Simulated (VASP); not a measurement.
# Ti (I4/mmm) in VASP: single point with r2SCAN

Aim: the single point of Ti with r2SCAN.

All numbers are computed with VASP 6.6.1; they aren't measurements. Logs are shortened: lines on timing, memory, paths and dates and some standing lists are left out, and cuts for length are marked.

## (1) The cell of the first run

The structure is tetragonal, space group I4/mmm (No. 139). The conventional cell has a = 2.867 Å, b = 2.867 Å, c = 4.301 Å, α = 90.00°, β = 90.00°, γ = 90.00°. Within 3.8 Å of Ti (site symmetry 4/mmm) lie 12 Ti at 2.87 to 2.96 Å.

## (2) Single point, r2SCAN

File POSCAR:

```
Ti
1.0
   -1.4335455426      1.4335455426      2.1503183139
    1.4335455426     -1.4335455426      2.1503183139
    1.4335455426      1.4335455426     -2.1503183139
Ti
1
Direct
    0.0000000000      0.0000000000      0.0000000000
```

File INCAR.step1:

```
SYSTEM = Ti
PREC = Accurate
ENCUT = 520
ISMEAR = 0
SIGMA = 0.15
LREAL = .FALSE.
LASPH = .TRUE.
NELM = 60
NBANDS = 12
GGA = PE
ALGO = Normal
EDIFF = 1E-4
LWAVE = .TRUE.
LCHARG = .FALSE.
```

File INCAR.step2:

```
SYSTEM = Ti
PREC = Accurate
ENCUT = 520
EDIFF = 1E-7
ISMEAR = 0
SIGMA = 0.15
LREAL = .FALSE.
LASPH = .TRUE.
NELM = 60
ALGO = Normal
ISIF = 2
LWAVE = .FALSE.
LCHARG = .FALSE.
METAGGA = R2SCAN
LMIXTAU = .TRUE.
NBANDS = 12
ISTART = 1
```

File KPOINTS:

```
regular mesh
0
G
  22 22 22
  0 0 0
```

Potentials or basis: VASP PAW PBE potentials, release 64 (Ti_sv).

Command:

```sh
cat potpaw_PBE.64/Ti_sv/POTCAR > POTCAR
cp INCAR.step1 INCAR
mpirun -np 1 vasp_std > vasp.out
cp INCAR.step2 INCAR
mpirun -np 1 vasp_std > vasp.out
```

OUTCAR:

```text
SYSTEM = Ti
   PREC = Accurate
   ENCUT = 520
   EDIFF = 1E-7
   ISMEAR = 0
   LREAL = .FALSE.
   LASPH = .TRUE.
   NELM = 60
   ISIF = 2
   METAGGA = R2SCAN
   ISTART = 1

 ion  position               nearest neighbor table
   1  0.000  0.000  0.000-

  LATTYP: Found a body centered tetragonal cell.
 ALAT       =     2.8670910852
 C/A-ratio  =     1.5000000000

  Lattice vectors:

 A1 = (  -1.4335455426,   1.4335455426,   2.1503183139)
 A2 = (   1.4335455426,  -1.4335455426,   2.1503183139)
 A3 = (   1.4335455426,   1.4335455426,  -2.1503183139)

Analysis of symmetry for initial positions (statically):
=====================================================================
 Subroutine PRICEL returns:
 Original cell was already a primitive cell.

 Routine SETGRP: Setting up the symmetry group for a
 body centered tetragonal supercell.

 Subroutine GETGRP returns: Found 16 space group operations
 (whereof 16 operations were pure point group operations)
 out of a pool of 16 trial point group operations.

The static configuration has the point symmetry D_4h.

Analysis of symmetry for dynamics (positions and initial velocities):
=====================================================================
 Subroutine PRICEL returns:
 Original cell was already a primitive cell.

 Routine SETGRP: Setting up the symmetry group for a
 body centered tetragonal supercell.

 Subroutine GETGRP returns: Found 16 space group operations
 (whereof 16 operations were pure point group operations)
 out of a pool of 16 trial point group operations.

The dynamic configuration has the point symmetry D_4h.

 Subroutine INISYM returns: Found 16 space group operations
 (whereof 16 operations are pure point group operations),
 and found     1 'primitive' translations

----------------------------------------------------------------------------------------

                                     Primitive cell

  volume of cell :      17.6761

  direct lattice vectors                    reciprocal lattice vectors
    -1.433545543  1.433545543  2.150318314     0.000000000  0.348785571  0.232523714
     1.433545543 -1.433545543  2.150318314     0.348785571  0.000000000  0.232523714
     1.433545543  1.433545543 -2.150318314     0.348785571  0.348785571  0.000000000

  length of vectors
     2.955329846  2.955329846  2.955329846     0.419188086  0.419188086  0.493257284

  position of ions in fractional coordinates (direct lattice)
     0.000000000  0.000000000  0.000000000

  ion indices of the primitive-cell ions
   primitive index   ion index
                 1           1

----------------------------------------------------------------------------------------

 KPOINTS: regular mesh

Automatic generation of k-mesh.
 Grid dimensions read from file:
 generate k-points for:   22   22   22

 Generating k-lattice:

  Cartesian coordinates                     Fractional coordinates (reciprocal lattice)
     0.000000000  0.015853890  0.010569260     0.045454545  0.000000000  0.000000000
     0.015853890  0.000000000  0.010569260     0.000000000  0.045454545  0.000000000
     0.015853890  0.015853890  0.000000000     0.000000000  0.000000000  0.045454545

  Length of vectors
     0.019054004  0.019054004  0.022420786

  Shift w.r.t. Gamma in fractional coordinates (k-lattice)
     0.000000000  0.000000000  0.000000000

 Subroutine IBZKPT returns following result:
 ===========================================

 Found    834 irreducible k-points:

 Following reciprocal coordinates:
            Coordinates               Weight
  0.000000  0.000000  0.000000      1.000000
  0.045455 -0.000000  0.000000      8.000000
  0.090909 -0.000000  0.000000      8.000000
  0.136364 -0.000000  0.000000      8.000000
  0.181818 -0.000000  0.000000      8.000000
  0.227273 -0.000000  0.000000      8.000000
[... 16 lines left out ...]
  0.500000  0.045455  0.000000     16.000000
 -0.454545  0.045455 -0.000000     16.000000
 [... further k-points ...]
   k-points           NKPTS =    834   k-points in BZ     NKDIM =    834   number of bands    NBANDS=     12
   number of dos      NEDOS =    301   number of ions     NIONS =      1
   total plane-waves  NPLWV =  13824
   dimension x,y,z NGX =    24 NGY =   24 NGZ =   24
   dimension x,y,z NGXF=    48 NGYF=   48 NGZF=   48
   ions per type =               1
   NGX,Y,Z   is equivalent  to a cutoff of  13.50, 13.50, 13.50 a.u.
   NGXF,Y,Z  is equivalent  to a cutoff of  27.00, 27.00, 27.00 a.u.
 SYSTEM =  Ti
   PREC   = accura    normal or accurate (medium, high low for compatibility)
   ISTART =      1    job   : 0-new  1-cont  2-samecut
   ICHARG =      0    charge: 1-file 2-atom 10-const
   ISPIN  =      1    spin polarized calculation?
   LNONCOLLINEAR =      F non collinear calculations
   LSORBIT =      F    spin-orbit coupling
   LASPH  =      T    aspherical Exc in radial PAW
   ENCUT  =  520.0 eV  38.22 Ry    6.18 a.u.   5.49  5.49  5.49*2*pi/ulx,y,z
   NELM   =     60;   NELMIN=  2; NELMDL=  0     # of ELM steps
   EDIFF  = 0.1E-06   stopping-criterion for ELM
   LREAL  =      F    real-space projection
   EDIFFG = 0.1E-05   stopping-criterion for IOM
   NSW    =      0    number of steps for IOM
   IBRION =     -1    ionic relax: 0-MD 1-quasi-New 2-CG
   NFREE  =      0    steps in history (QN), initial steepest desc. (CG)
   ISIF   =      2    stress and relaxation
   ISYM   =      2    0-nonsym 1-usesym 2-fastsym
   POTIM  = 0.5000    time-step for ionic-motion
   TEBEG  =    0.0;   TEEND  =   0.0 temperature during run
   PSTRESS=    0.0 pullay stress
   NELECT =      12.0000    total number of electrons
   NUPDOWN=      -1.0000    fix difference up-down
   EMIN   =  10.00;   EMAX   =-10.00  energy-range for DOS
   EFERMI =   0.00;   METHOD = LEGACY
   ISMEAR =     0;   SIGMA  =   0.15  broadening in eV -4-tet -1-fermi 0-gaus
   EFERMI_NEDOS =   21; number of points for ismear=-14 and -15
   IALGO  =     38    algorithm
   IMIX   =      4    mixing-type and parameters
     AMIX     =   0.40;   BMIX     =  1.00
     AMIX_MAG =   1.60;   BMIX_MAG =  1.00
  volume/ion in A,a.u.               =      17.68       119.28
  Fermi-wavevector in a.u.,A,eV,Ry     =   1.438821  2.718977 28.166848  2.070205
  Thomas-Fermi vector in A             =   2.557745
   LORBIT       =      0    0 simple, 1 ext, 2 COOP (PROOUT), +10 PAW based schemes
   METAGGA = R2SCAN    functional components
   LHFCALC =     F    Hartree Fock is set to
   AEXX    =    0.0000 exact exchange contribution
   IVDW    =     0    specifies the selected vdW correction
   LEPSILON=     F    determine dielectric tensor
   LRPA    =     F    only Hartree local field effects (RPA)
 non-spin polarized calculation
 Gauss-broadening in eV      SIGMA  =   0.15
  energy-cutoff  :      520.00
  volume of cell :       17.68
 maximum number of plane-waves:       496
 NGX is ok and might be reduce to    24

 number of electron      11.9999998 magnetization

 Free energy of the ion-electron system (eV)
  ---------------------------------------------------
  ext. energy  EPLUGINS =         0.00000000
  ---------------------------------------------------
  free energy    TOTEN  =       -12.88324116 eV

  energy without entropy =      -12.86453211  energy(sigma->0) =      -12.87388664

 E-fermi :   8.0332     XC(G=0): -12.3217

 val. band max:        8.0320030536   @ k =   0.4091   0.0909   0.0000
 cond. band min:       8.0344076684   @ k =  -0.2727  -0.4091   0.1364
 fundamental gap:      0.0024046148
 Fermi energy:         8.0332428280

 k-point     1 :       0.0000    0.0000    0.0000
  band No.  band energies     occupation
      1     -51.0414      2.00000
      2     -25.8657      2.00000
      3     -25.8617      2.00000
      4     -25.8616      2.00000
      5       1.6165      2.00000
      6       8.7314      0.00000
      7       9.2020      0.00000
      8       9.2020      0.00000
      9      10.5010      0.00000
     10      11.0423      0.00000
     11      23.7919      0.00000
     12      27.5864      0.00000

 k-point     2 :       0.0455   -0.0000    0.0000
  band No.  band energies     occupation
      1     -51.0390      2.00000
      2     -25.8769      2.00000
      3     -25.8665      2.00000
      4     -25.8628      2.00000
      5       1.6853      2.00000
      6       8.7370      0.00000
      7       9.1754      0.00000
      8       9.2270      0.00000
      9      10.4893      0.00000
     10      11.0211      0.00000
     11      23.8443      0.00000
     12      27.4009      0.00000

 k-point     3 :       0.0909   -0.0000    0.0000
  band No.  band energies     occupation
      1     -51.0320      2.00000
      2     -25.9171      2.00000
      3     -25.8731      2.00000
      4     -25.8663      2.00000
      5       1.8886      2.00000
      6       8.7244      0.00000
      7       9.1247      0.00000
      8       9.2969      0.00000
      9      10.4637      0.00000
     10      10.9643      0.00000
     11      23.9544      0.00000
     12      26.5431      0.00000

 k-point     4 :       0.1364   -0.0000    0.0000
  band No.  band energies     occupation
      1     -51.0209      2.00000
      2     -25.9804      2.00000
      3     -25.8833      2.00000
      4     -25.8718      2.00000
      5       2.2174      2.00000
      6       8.6258      0.00000
      7       9.1144      0.00000
      8       9.3959      0.00000
      9      10.4530      0.00000
     10      10.8926      0.00000
     11      23.9067      0.00000
     12      25.4532      0.00000

 k-point     5 :       0.1818   -0.0000    0.0000
  band No.  band energies     occupation
      1     -51.0065      2.00000
      2     -26.0611      2.00000
      3     -25.8962      2.00000
      4     -25.8788      2.00000
      5       2.6560      2.00000
      6       8.4456      0.00010
      7       9.1315      0.00000
      8       9.4933      0.00000
      9      10.5003      0.00000
     10      10.8421      0.00000
     11      23.1810      0.00000
     12      24.8893      0.00000
[... 228 lines left out ...]
      1     -50.9269      2.00000
      2     -26.4827      2.00000
      3     -25.9691      2.00000
      4     -25.9264      2.00000
      5       5.2624      2.00000
      6       8.1730      0.18778
      7       8.7943      0.00000
      8       9.2555      0.00000
      9      11.5749      0.00000
     10      11.8011      0.00000
     11      17.1028      0.00000
     12      23.1474      0.00000

 k-point    22 :       0.4545    0.0455    0.0000
  band No.  band energies     occupation
      1     -50.9211      2.00000
      2     -26.5134      2.00000
      3     -25.9743      2.00000
      4     -25.9286      2.00000
      5       5.4057      2.00000
      6       8.3125      0.00846
      7       8.7623      0.00000
      8       9.2245      0.00000
      9      11.7212      0.00000
     10      11.9049      0.00000
     11      16.5575      0.00000
     12      22.9812      0.00000

 k-point    23 :       0.5000    0.0455    0.0000
  band No.  band energies     occupation
      1     -50.9201      2.00000
      2     -26.5191      2.00000
      3     -25.9755      2.00000
      4     -25.9281      2.00000
      5       5.4278      2.00000
      6       8.3400      0.00383
      7       8.7537      0.00000
      8       9.2199      0.00000
      9      11.7516      0.00000
     10      11.9216      0.00000
     11      16.4638      0.00000
     12      22.9506      0.00000

 k-point    24 :      -0.4545    0.0455   -0.0000
  band No.  band energies     occupation
      1     -50.9239      2.00000
      2     -26.4993      2.00000
      3     -25.9726      2.00000
      4     -25.9251      2.00000
      5       5.3356      2.00000
      6       8.2263      0.06871
      7       8.7807      0.00000
      8       9.2363      0.00000
      9      11.6579      0.00000
     10      11.8456      0.00000
     11      16.8462      0.00000
     12      23.0588      0.00000

 [... further k-points ...]

------------------------ aborting loop because EDIFF is reached ----------------------------------------

  FORCE on cell =-STRESS in cart. coord.  units (eV):
  Direction    XX          YY          ZZ          XY          YZ          ZX
  --------------------------------------------------------------------------------------
  -------------------------------------------------------------------------------------
  Total       -0.1050336     -0.1050336     -0.3198428      0.0000000     -0.0000000      0.0000000
  in kB       -9.5203537     -9.5203537    -28.9908793      0.0000000     -0.0000000      0.0000000
  external PRESSURE =     -16.0105289 kB  Pullay stress =       0.0000000 kB

 VOLUME and BASIS-vectors are now :
 -----------------------------------------------------------------------------
  energy-cutoff  :      520.00
  volume of cell :       17.68
      direct lattice vectors                 reciprocal lattice vectors
    -1.433545543  1.433545543  2.150318314     0.000000000  0.348785571  0.232523714
     1.433545543 -1.433545543  2.150318314     0.348785571  0.000000000  0.232523714
     1.433545543  1.433545543 -2.150318314     0.348785571  0.348785571  0.000000000

 POSITION                                       TOTAL-FORCE (eV/Angst)
 -----------------------------------------------------------------------------------
      0.00000      0.00000      0.00000        -0.000000      0.000000     -0.000000
 -----------------------------------------------------------------------------------
    total drift:                                0.000000      0.000000     -0.000000

  FREE ENERGIE OF THE ION-ELECTRON SYSTEM (eV)
  ---------------------------------------------------
  free  energy   TOTEN  =       -12.8832411616 eV

  energy  without entropy=      -12.8645321120  energy(sigma->0) =      -12.87388664
```

Wall time 13 min (1 thread of Intel Xeon Platinum 8259CL at 2.50GHz (Skylake/Cascade Lake), shared host); peak memory 0.29 GiB.

What came out:

```yaml
Free_energy: -12.8832 eV
Pressure: -1.6 GPa
Band_gap_on_the_k_mesh: zero (bands 6 and 7 overlap by 1.37 eV)
```

Levels at points of the mesh, in eV from the Fermi level:
```
           k point  band 3  band 4  band 5  band 6  band 7  band 8  band 9  band 10
(0.00, 0.00, 0.00)  -33.89  -33.89   -6.42    0.70    1.17    1.17    2.47     3.01
(0.50, 0.00, 0.00)  -34.01  -33.95   -2.65    0.43    0.69    1.19    3.66     3.86
(0.50, 0.50, 0.00)  -34.19  -34.10   -2.57   -1.74    3.14    3.78    3.80     4.17
(0.50, 0.50, 0.50)  -34.09  -34.09   -2.59   -1.61    2.00    3.84    3.97     3.97
```

Caveat: the PAW data sets were made with another functional, which shifts forces and pressure a little.
